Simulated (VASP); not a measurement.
# Pa2S (P-3m1) in VASP: single point with PBEsol

Aim: the single point of Pa2S with PBEsol.

Program: VASP 6.6.1. These are calculated values, not measurements. Logs are shortened: lines on timing, memory, paths and dates and some standing lists are left out, and cuts for length are marked.

## Step 1: The cell of the first run

Symmetry: P-3m1, No. 164, trigonal system. Conventional cell: a = 3.429 Å, b = 3.429 Å, c = 6.573 Å, α = 90.00°, β = 90.00°, γ = 120.00°. Within 3.6 Å of Pa (site symmetry 3m) lie 3 S at 2.70 Å and 9 Pa at 3.43 to 3.51 Å. S (site symmetry -3m) has 6 Pa at 2.70 Å and 6 S at 3.43 Å within 3.6 Å.

## Step 2: Single point, PBEsol, collinear spin

INCAR reads:

```
PREC = Accurate ; ENCUT = 520
EDIFF = 1E-6 ; ISMEAR = 0
SIGMA = 0.05 ; LREAL = False
LASPH = True ; NELM = 150
ALGO = Normal ; ISIF = 2
LWAVE = False ; LCHARG = False
ISPIN = 2 ; MAGMOM = 0.05 0.05 0
LORBIT = 11 ; LMAXMIX = 6
GGA = PS ; NBANDS = 27
```

KPOINTS reads:

```
Automatic mesh
0
Gamma
  10 10 6
```

POSCAR reads:

```
Pa2S
1.0
    3.4291624551      0.0000000000      0.0000000000
   -1.7145812275      2.9697417998      0.0000000000
    0.0000000000      0.0000000000      6.5734637988
Pa S
2 1
Direct
    0.3333333333      0.6666666667      0.2796492232
    0.6666666667      0.3333333333      0.7203507768
    0.0000000000      0.0000000000      0.0000000000
```

Potentials or basis: VASP PAW PBE potentials, release 64 (Pa, S).

Started as:

```console
$ cat potpaw_PBE.64/Pa/POTCAR potpaw_PBE.64/S/POTCAR > POTCAR
$ mpirun -np 1 vasp_std > vasp.out
```

OUTCAR:

```text
PREC = Accurate
   ENCUT = 520
   EDIFF = 1E-6
   ISMEAR = 0
   LREAL = False
   LASPH = True
   NELM = 150
   ISIF = 2
   ISPIN = 2
   LORBIT = 11
   GGA = PS

 ion  position               nearest neighbor table
   1  0.333  0.667  0.280-   3 2.70   3 2.70   3 2.70   2 3.51   2 3.51   2 3.51
   2  0.667  0.333  0.720-   3 2.70   3 2.70   3 2.70   1 3.51   1 3.51   1 3.51
   3  0.000  0.000  0.000-   1 2.70   2 2.70   1 2.70   2 2.70   2 2.70   1 2.70

  LATTYP: Found a hexagonal cell.
 ALAT       =     3.4291624551
 C/A-ratio  =     1.9169298290

  Lattice vectors:

 A1 = (   3.4291624551,   0.0000000000,   0.0000000000)
 A2 = (  -1.7145812275,   2.9697417998,   0.0000000000)
 A3 = (   0.0000000000,   0.0000000000,   6.5734637988)

Analysis of symmetry for initial positions (statically):
=====================================================================
 Subroutine PRICEL returns:
 Original cell was already a primitive cell.

 Routine SETGRP: Setting up the symmetry group for a
 hexagonal supercell.

 Subroutine GETGRP returns: Found 12 space group operations
 (whereof 12 operations were pure point group operations)
 out of a pool of 24 trial point group operations.

The static configuration has the point symmetry D_3d.

Analysis of symmetry for dynamics (positions and initial velocities):
=====================================================================
 Subroutine PRICEL returns:
 Original cell was already a primitive cell.

 Routine SETGRP: Setting up the symmetry group for a
 hexagonal supercell.

 Subroutine GETGRP returns: Found 12 space group operations
 (whereof 12 operations were pure point group operations)
 out of a pool of 24 trial point group operations.

The dynamic configuration has the point symmetry D_3d.

Analysis of structural, dynamic, and magnetic symmetry:
=====================================================================
 Subroutine PRICEL returns:
 Original cell was already a primitive cell.

 Routine SETGRP: Setting up the symmetry group for a
 hexagonal supercell.

 Subroutine GETGRP returns: Found 12 space group operations
 (whereof 12 operations were pure point group operations)
 out of a pool of 24 trial point group operations.

The overall configuration has the point symmetry D_3d.

 Subroutine INISYM returns: Found 12 space group operations
 (whereof 12 operations are pure point group operations),
 and found     1 'primitive' translations

----------------------------------------------------------------------------------------

                                     Primitive cell

  volume of cell :      66.9424

  direct lattice vectors                    reciprocal lattice vectors
     3.429162455  0.000000000  0.000000000     0.291616397  0.168364805  0.000000000
    -1.714581228  2.969741800  0.000000000     0.000000000  0.336729611  0.000000000
     0.000000000  0.000000000  6.573463799     0.000000000  0.000000000  0.152126798

  length of vectors
     3.429162455  3.429162455  6.573463799     0.336729611  0.336729611  0.152126798

  position of ions in fractional coordinates (direct lattice)
     0.333333333  0.666666667  0.279649223
     0.666666667  0.333333333  0.720350777
     0.000000000  0.000000000  0.000000000

  ion indices of the primitive-cell ions
   primitive index   ion index
                 1           1
                 2           2
                 3           3

----------------------------------------------------------------------------------------

 KPOINTS: Automatic mesh

Automatic generation of k-mesh.
 Grid dimensions read from file:
 generate k-points for:   10   10    6

 Generating k-lattice:

  Cartesian coordinates                     Fractional coordinates (reciprocal lattice)
     0.029161640  0.016836481  0.000000000     0.100000000 -0.000000000  0.000000000
     0.000000000  0.033672961  0.000000000     0.000000000  0.100000000  0.000000000
     0.000000000  0.000000000  0.025354466     0.000000000  0.000000000  0.166666667

  Length of vectors
     0.033672961  0.033672961  0.025354466

  Shift w.r.t. Gamma in fractional coordinates (k-lattice)
     0.000000000  0.000000000  0.000000000

 Subroutine IBZKPT returns following result:
 ===========================================

 Found     72 irreducible k-points:

 Following reciprocal coordinates:
            Coordinates               Weight
  0.000000  0.000000  0.000000      1.000000
  0.100000  0.000000  0.000000      6.000000
  0.200000  0.000000  0.000000      6.000000
  0.300000  0.000000  0.000000      6.000000
  0.400000  0.000000  0.000000      6.000000
  0.500000  0.000000  0.000000      3.000000
[... 16 lines left out ...]
  0.000000  0.400000  0.166667      6.000000
  0.500000  0.000000  0.166667      6.000000
 [... further k-points ...]
   k-points           NKPTS =     72   k-points in BZ     NKDIM =     72   number of bands    NBANDS=     27
   number of dos      NEDOS =    301   number of ions     NIONS =      3
   total plane-waves  NPLWV =  39200
   dimension x,y,z NGX =    28 NGY =   28 NGZ =   50
   dimension x,y,z NGXF=    56 NGYF=   56 NGZF=  100
   ions per type =               2   1
   NGX,Y,Z   is equivalent  to a cutoff of  13.57, 13.57, 12.65 a.u.
   NGXF,Y,Z  is equivalent  to a cutoff of  27.15, 27.15, 25.29 a.u.
 SYSTEM =  unknown system
   PREC   = accura    normal or accurate (medium, high low for compatibility)
   ISTART =      0    job   : 0-new  1-cont  2-samecut
   ICHARG =      2    charge: 1-file 2-atom 10-const
   ISPIN  =      2    spin polarized calculation?
   LNONCOLLINEAR =      F non collinear calculations
   LSORBIT =      F    spin-orbit coupling
   LASPH  =      T    aspherical Exc in radial PAW
   ENCUT  =  520.0 eV  38.22 Ry    6.18 a.u.   6.38  6.38 12.22*2*pi/ulx,y,z
   NELM   =    150;   NELMIN=  2; NELMDL= -5     # of ELM steps
   EDIFF  = 0.1E-05   stopping-criterion for ELM
   LREAL  =      F    real-space projection
   EDIFFG = 0.1E-04   stopping-criterion for IOM
   NSW    =      0    number of steps for IOM
   IBRION =     -1    ionic relax: 0-MD 1-quasi-New 2-CG
   NFREE  =      0    steps in history (QN), initial steepest desc. (CG)
   ISIF   =      2    stress and relaxation
   ISYM   =      2    0-nonsym 1-usesym 2-fastsym
   POTIM  = 0.5000    time-step for ionic-motion
   TEBEG  =    0.0;   TEEND  =   0.0 temperature during run
   PSTRESS=    0.0 pullay stress
   NELECT =      32.0000    total number of electrons
   NUPDOWN=      -1.0000    fix difference up-down
   EMIN   =  10.00;   EMAX   =-10.00  energy-range for DOS
[... 5 lines left out ...]
     AMIX     =   0.40;   BMIX     =  1.00
     AMIX_MAG =   1.60;   BMIX_MAG =  1.00
  volume/ion in A,a.u.               =      22.31       150.58
  Fermi-wavevector in a.u.,A,eV,Ry     =   1.280043  2.418930 22.293275  1.638509
  Thomas-Fermi vector in A             =   2.412493
   LORBIT       =     11    0 simple, 1 ext, 2 COOP (PROOUT), +10 PAW based schemes
   GGA     = PS    functional components
   LHFCALC =     F    Hartree Fock is set to
   AEXX    =    0.0000 exact exchange contribution
   IVDW    =     0    specifies the selected vdW correction
   LEPSILON=     F    determine dielectric tensor
   LRPA    =     F    only Hartree local field effects (RPA)
 spin polarized calculation
 Gauss-broadening in eV      SIGMA  =   0.05
  energy-cutoff  :      520.00
  volume of cell :       66.94
 maximum number of plane-waves:      1821
 NGX is ok and might be reduce to    28
   NGX = 13   NGY = 13   NGZ = 25

 number of electron      31.9999999 magnetization       0.0159877

 Free energy of the ion-electron system (eV)
  ---------------------------------------------------
  ext. energy  EPLUGINS =         0.00000000
  ---------------------------------------------------
  free energy    TOTEN  =       -26.84957800 eV

  energy without entropy =      -26.83996414  energy(sigma->0) =      -26.84477107

 E-fermi :  11.6957     XC(G=0): -11.8677

 val. band max:       11.6902641334   @ k =   0.2000   0.1000   0.1667
 cond. band min:      11.6971428896   @ k =   0.3000   0.3000   0.5000
 fundamental gap:      0.0068787562
 Fermi energy:        11.6957411660

 spin component 1

 k-point     1 :       0.0000    0.0000    0.0000
  band No.  band energies     occupation
      1     -30.4196      1.00000
      2     -30.3007      1.00000
      3      -8.5528      1.00000
      4      -6.4817      1.00000
      5      -5.8586      1.00000
      6      -5.8586      1.00000
[... 19 lines left out ...]
     26      13.6011      0.00000
     27      13.6230      0.00000
[... 661 lines left out ...]
 k-point    24 :       0.5000    0.0000    0.1667
  band No.  band energies     occupation
      1     -30.1858      1.00000
      2     -30.1499      1.00000
      3      -8.4275      1.00000
      4      -8.0572      1.00000
      5      -7.0121      1.00000
      6      -6.6413      1.00000
[... 19 lines left out ...]
     26      13.2980      0.00000
     27      13.4411      0.00000

 [... further k-points ...]

 spin component 2

 k-point     1 :       0.0000    0.0000    0.0000
  band No.  band energies     occupation
      1     -30.4169      1.00000
      2     -30.2980      1.00000
      3      -8.5501      1.00000
      4      -6.4789      1.00000
      5      -5.8560      1.00000
      6      -5.8560      1.00000
[... 19 lines left out ...]
     26      13.6042      0.00000
     27      13.6812      0.00000
[... 661 lines left out ...]
 k-point    24 :       0.5000    0.0000    0.1667
  band No.  band energies     occupation
      1     -30.1830      1.00000
      2     -30.1472      1.00000
      3      -8.4251      1.00000
      4      -8.0545      1.00000
      5      -7.0091      1.00000
      6      -6.6384      1.00000
[... 19 lines left out ...]
     26      13.2999      0.00000
     27      13.4510      0.00000

 [... further k-points ...]
[... 5 lines left out ...]
  --------------------------------------------------------------------------------------
  -------------------------------------------------------------------------------------
  Total        0.8558730      0.8558730      0.9158624      0.0000000     -0.0000000     -0.0000000
  in kB       20.4841940     20.4841940     21.9199605      0.0000000     -0.0000000     -0.0000000
  external PRESSURE =      20.9627829 kB  Pullay stress =       0.0000000 kB

 VOLUME and BASIS-vectors are now :
 -----------------------------------------------------------------------------
  energy-cutoff  :      520.00
  volume of cell :       66.94
      direct lattice vectors                 reciprocal lattice vectors
     3.429162455  0.000000000  0.000000000     0.291616397  0.168364805  0.000000000
    -1.714581228  2.969741800  0.000000000     0.000000000  0.336729611  0.000000000
     0.000000000  0.000000000  6.573463799     0.000000000  0.000000000  0.152126798

 POSITION                                       TOTAL-FORCE (eV/Angst)
 -----------------------------------------------------------------------------------
     -0.00000      1.97983      1.83826        -0.000000     -0.000000      0.013739
      1.71458      0.98991      4.73520         0.000000      0.000000     -0.013739
      0.00000      0.00000      0.00000        -0.000000      0.000000      0.000000
 -----------------------------------------------------------------------------------
    total drift:                               -0.000000      0.000000      0.000000

  FREE ENERGIE OF THE ION-ELECTRON SYSTEM (eV)
  ---------------------------------------------------
  free  energy   TOTEN  =       -26.8495780016 eV

  energy  without entropy=      -26.8399641362  energy(sigma->0) =      -26.84477107

 total charge

# of ion       s       p       d       f       tot
--------------------------------------------------
    1        2.218   5.864   1.397   1.369  10.848
    2        2.218   5.864   1.397   1.369  10.848
    3        1.328   2.426   0.000   0.000   3.755
--------------------------------------------------
tot          5.764  14.154   2.794   2.737  25.450

 magnetization (x)

# of ion       s       p       d       f       tot
--------------------------------------------------
    1        0.000   0.000   0.001   0.003   0.005
    2        0.000   0.000   0.001   0.003   0.005
    3        0.000   0.000   0.000   0.000   0.000
--------------------------------------------------
tot          0.000   0.001   0.002   0.007   0.010
```

Wall time 1.9 min (1 thread of Intel Xeon 6975P-C (Granite Rapids), shared host); peak memory 0.36 GiB.

Results:

```yaml
Free_energy: -26.8496 eV
Pressure: 2.1 GPa
Largest_force: 0.014 eV/Å
Band_gap_on_the_k_mesh: zero (filled and empty bands overlap)
Net_moment: 0.02 μB per cell
Valence_electrons_inside_the_program's_atomic_spheres: Pa 10.85; S 3.75
```

Forces on the atoms (eV/Å):
```
Pa   0.000  0.000  0.014
Pa   0.000  0.000 -0.014
S    0.000  0.000  0.000
```

Stress tensor (GPa, compression positive):
```
2.05 0.00 0.00
0.00 2.05 0.00
0.00 0.00 2.19
```

Levels at points of the mesh, in eV from the Fermi level:
Spin up:
```tsv
k point	band 12	band 13	band 14	band 15	band 16	band 17	band 18	band 19	band 20	band 21
(0.00, 0.00, 0.00)	-3.83	-2.57	-1.54	-1.28	0.12	0.18	0.40	0.40	0.84	0.84
(0.50, 0.00, 0.00)	-4.29	-3.18	-0.97	-0.42	0.07	0.39	0.64	0.75	0.93	1.00
(0.00, 0.00, 0.50)	-3.86	-2.77	-0.89	-0.66	-0.22	0.41	0.41	0.55	0.90	0.90
(0.50, 0.00, 0.50)	-4.16	-2.46	-1.73	-0.79	0.14	0.68	0.69	0.90	1.02	1.07
```
Spin down:
```csv
k point,band 13,band 14,band 15,band 16,band 17,band 18,band 19,band 20
"(0.00, 0.00, 0.00)",-2.57,-1.53,-1.28,0.12,0.18,0.41,0.41,0.84
"(0.50, 0.00, 0.00)",-3.18,-0.96,-0.41,0.07,0.40,0.65,0.75,0.93
"(0.00, 0.00, 0.50)",-2.76,-0.88,-0.66,-0.22,0.41,0.41,0.55,0.91
"(0.50, 0.00, 0.50)",-2.46,-1.73,-0.78,0.14,0.68,0.69,0.90,1.02
```

Caveat: the PAW data sets were made with another functional, which shifts forces and pressure a little; spin-orbit coupling is left out, which moves the levels of the heavy elements.
